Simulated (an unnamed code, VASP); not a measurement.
## Two plane-wave programs on CdI2

File INCAR:

```
SYSTEM = CdI2
PREC = Accurate ; ENCUT = 500
EDIFF = 1E-6 ; ISMEAR = 0
SIGMA = 0.05 ; LREAL = .False.
LASPH = .True. ; NELM = 120
ALGO = Normal ; ISIF = 2
LWAVE = .False. ; LCHARG = .False.
GGA = PS ; NBANDS = 35
GGA_COMPAT = .False.
```

Contents of KPOINTS:

```
regular mesh
0
Gamma
  7 7 2
  0 0 0
```

POSCAR

```
CdI2
1.0
   -4.2214347067      0.0000000000      0.0000000000
   -2.1107173534     -3.6558696964      0.0000000000
    0.0000000000      0.0000000000     14.6977823597
Cd I
2 4
Direct
    0.0000000000      1.0000000000      0.2372429734
    0.0000000000      1.0000000000      0.7117289203
    0.3333333333      0.3333333333      0.8276371762
    0.3333333333      0.3333333333      0.3531512294
    0.6666666667      0.6666666667      0.1213347175
    0.6666666667      0.6666666667      0.5958206644
```

Input for the unnamed code:

```yaml
crystal:
  lattice:
    - [-4.2214347067, 0.0, 0.0]
    - [-2.1107173534, -3.6558696964, 0.0]
    - [0.0, 0.0, 14.6977823597]
  atoms:
    - { symbol: Cd, position: [0.0, 1.0, 0.2372429734] }
    - { symbol: Cd, position: [0.0, 1.0, 0.7117289203] }
    - { symbol: I, position: [0.3333333333, 0.3333333333, 0.8276371762] }
    - { symbol: I, position: [0.3333333333, 0.3333333333, 0.3531512294] }
    - { symbol: I, position: [0.6666666667, 0.6666666667, 0.1213347175] }
    - { symbol: I, position: [0.6666666667, 0.6666666667, 0.5958206644] }
basis:
  ecutwfc: 420
kpoints:
  mp_grid: { grid: [7, 7, 2] }
hamiltonian:
  xc: pbesol
scf:
  occupations: { method: gaussian, width: 0.05 }
output:
  forces: true
  stress: true
  eigenvalues: true
  write_density: true
  write_potential: true
  elf: true
  volumetric_format: npy
```

Alike in both runs: task single point; functional PBEsol; k mesh 7 × 7 × 2; occupations gaussian, width 0.05 eV; no spin polarisation.

|  | VASP | unnamed code |
| --- | --- | --- |
| version | VASP 6.6.1 | unnamed code |
| potentials or method | VASP PAW PBE potentials, release 64 (Cd, I) | scalar-relativistic, plane waves, PAW |
| plane-wave cutoff (eV) | 500 | 420 |
| valence electrons in the cell | 52 | 108 |

|  | VASP | unnamed code | unnamed code less VASP |
| --- | --- | --- | --- |
| gap on the k mesh at the Fermi level (eV) | 2.41 | 2.42 | +0.010 |
| least direct gap on the mesh (eV) | 2.51 | 2.52 | +0.008 |
| pressure (GPa) | 0.1 | 0.0 | -0.14 |
| rms of the force components (eV/Å) | 0.016 | 0.005 | -0.0110 |

VASP's potentials were made for PBE, not for PBEsol. Atom by atom the forces differ by 0.012 eV/Å (rms over components). With one functional, cell and mesh, what is left measures potentials, basis and numerics. VASP's potentials hold 52 valence electrons a cell and the unnamed code's 108, so a difference there can come from the potentials and not from the codes.

Neither program's run includes spin-orbit coupling.

How long it took:

|  | unnamed code | VASP |
| --- | --- | --- |
| wall time | 6.8 s | not given |
| run on | 2 threads | 1 core |
| processor | Intel Xeon at 2.8 GHz (Skylake/Cascade Lake) | Intel Xeon 8259CL |
| launch command | `dft run input.yaml --threads 2 --pin off --max-ram 5120MiB --backend cpu --events-out ev --progress --plain --runs-dir out` | `mpirun -np 1 vasp_std > vasp.out` |

Each run was timed once on a host shared with other jobs, which can slow it. A run may also have computed things that aren't shown. The unnamed code was a development build.
